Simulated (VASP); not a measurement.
Here is a VASP 6.6.1 calculation.

The input POSCAR:

```
YCr
1.0
    4.9988737200      0.0000000000      0.0000000000
    0.0000000000      4.9988737200      0.0000000000
    0.0000000000      0.0000000000      4.9988737200
Cr Y
4 4
Direct
    0.1380000000      0.1380000000      0.1380000000
    0.3620000000      0.8620000000      0.6380000000
    0.6380000000      0.3620000000      0.8620000000
    0.8620000000      0.6380000000      0.3620000000
    0.8460000000      0.8460000000      0.8460000000
    0.6540000000      0.1540000000      0.3460000000
    0.3460000000      0.6540000000      0.1540000000
    0.1540000000      0.3460000000      0.6540000000
```

The input INCAR.step1:

```
SYSTEM = YCr
PREC = Accurate
ENCUT = 520
ISMEAR = -5
SIGMA = 0.1352
LREAL = .False.
LASPH = .True.
NELM = 100
LMAXMIX = 4
GGA = PE
ALGO = Normal
EDIFF = 1E-4
LWAVE = .True.
LCHARG = .False.
```

File INCAR.step2:

```
SYSTEM = YCr
PREC = Accurate
ENCUT = 520
EDIFF = 1E-6
ISMEAR = -1
SIGMA = 0.1352
LREAL = .False.
LASPH = .True.
NELM = 100
ALGO = Normal
ISIF = 2
LWAVE = .False.
LCHARG = .False.
LMAXMIX = 4
METAGGA = R2SCAN
LMIXTAU = .True.
LORBIT = 10
ISTART = 1
```

KPOINTS

```
regular mesh
0
Gamma
  7 7 7
  0 0 0
```

Potentials or basis: VASP PAW PBE potentials, release 64 (Cr_pv, Y_sv).

The run is started by

```sh
$ cat potpaw_PBE.64/Cr_pv/POTCAR potpaw_PBE.64/Y_sv/POTCAR > POTCAR
$ cp INCAR.step1 INCAR
$ mpirun -np 1 vasp_std > vasp.out
$ cp INCAR.step2 INCAR
$ mpirun -np 1 vasp_std > vasp.out
```

(1) What does it give for the largest force?

(2) Predict the band gap on the k mesh.

Results:

(1) 1.008 eV/Å.

(2) zero (bands 46 and 47 overlap by 0.16 eV).

Caveat: the PAW data sets were made with another functional, which shifts forces and pressure a little; the run has no spin polarisation.

Timing: the r2SCAN single point behind this (8 atoms in its input) took 9.4 min of wall time on one MPI rank of Intel Xeon Platinum 8488C (Sapphire Rapids). The host was shared with other jobs.
